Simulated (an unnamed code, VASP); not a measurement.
# One calculation of SiMo3, two programs

File INCAR:

```
SYSTEM = SiMo3
  PREC = Accurate
  ENCUT = 400
  EDIFF = 1E-8
  ISMEAR = -1
  SIGMA = 0.02
  LREAL = .FALSE.
  LASPH = .TRUE.
  NELM = 120
  ALGO = Normal
  ISIF = 2
  LWAVE = .FALSE.
  LCHARG = .FALSE.
  GGA = PE
  LEFG = .TRUE.
  NBANDS = 56
  GGA_COMPAT = .FALSE.
```

File KPOINTS:

```
regular mesh
0
G
  9 9 9
  0 0 0
```

POSCAR

```
SiMo3
1.0
    4.8930000000      0.0000000000      0.0000000000
    0.0000000000      4.8930000000      0.0000000000
    0.0000000000      0.0000000000      4.8930000000
Si Mo
2 6
Direct
    0.0000000000      0.0000000000      0.0000000000
    0.5000000000      0.5000000000      0.5000000000
    0.2500000000      0.0000000000      0.5000000000
    0.5000000000      0.7500000000      0.0000000000
    0.7500000000      0.0000000000      0.5000000000
    0.5000000000      0.2500000000      0.0000000000
    0.0000000000      0.5000000000      0.7500000000
    0.0000000000      0.5000000000      0.2500000000
```

Input for the unnamed code:

```yaml
crystal:
  lattice:
    - [4.893, 0.0, 0.0]
    - [0.0, 4.893, 0.0]
    - [0.0, 0.0, 4.893]
  atoms:
    - { symbol: Si, position: [0.0, 0.0, 0.0] }
    - { symbol: Si, position: [0.5, 0.5, 0.5] }
    - { symbol: Mo, position: [0.25, 0.0, 0.5] }
    - { symbol: Mo, position: [0.5, 0.75, 0.0] }
    - { symbol: Mo, position: [0.75, 0.0, 0.5] }
    - { symbol: Mo, position: [0.5, 0.25, 0.0] }
    - { symbol: Mo, position: [0.0, 0.5, 0.75] }
    - { symbol: Mo, position: [0.0, 0.5, 0.25] }
kpoints:
  mp_grid: { grid: [9, 9, 9] }
scf:
  occupations: { method: fermi_dirac, width: 0.02 }
hamiltonian:
  xc: pbe
  pseudopotentials: { kind: paw, frozen_core: stored }
output:
  forces: true
  stress: true
  populations: true
  efg: { quadrupole_moments_barn: { Mo: -0.022 } }
```

Alike in both runs: task electric field gradients; functional PBE; k mesh 9 × 9 × 9; occupations fermi-dirac, width 0.02 eV; no spin polarisation.

```csv
,VASP,unnamed code
version,VASP 6.6.1,unnamed code
potentials or method,"VASP PAW PBE potentials, release 64 (Si, Mo_sv)","plane-wave PAW, scalar-relativistic"
plane-wave cutoff (eV),400,420
valence electrons in the cell,92,92
```

```csv
,VASP,unnamed code,unnamed code less VASP
pressure (GPa),1.5,1.8,+0.32
size of Vzz on the site where it differs most (V/Å²),44.1,42.8,-1.25
```

Cost of the runs:

|  | unnamed code | VASP |
| --- | --- | --- |
| wall time | 31 s | not given |
| run on | 1 thread | 1 core |
| processor | Intel Xeon at 2.5 GHz (Skylake/Cascade Lake) | virtual AMD Turin |
| launch command | `dft run input.yaml --threads 1 --pin off --max-ram 3072MiB --backend cpu --events-out ev --progress --plain --runs-dir out` | `mpirun -np 1 vasp_std > vasp.out` |

Each time is that of a single run on a host shared with other jobs, which can slow it. A time includes anything else that the run computed. The unnamed code was a development build. These times show the scale of the cost.
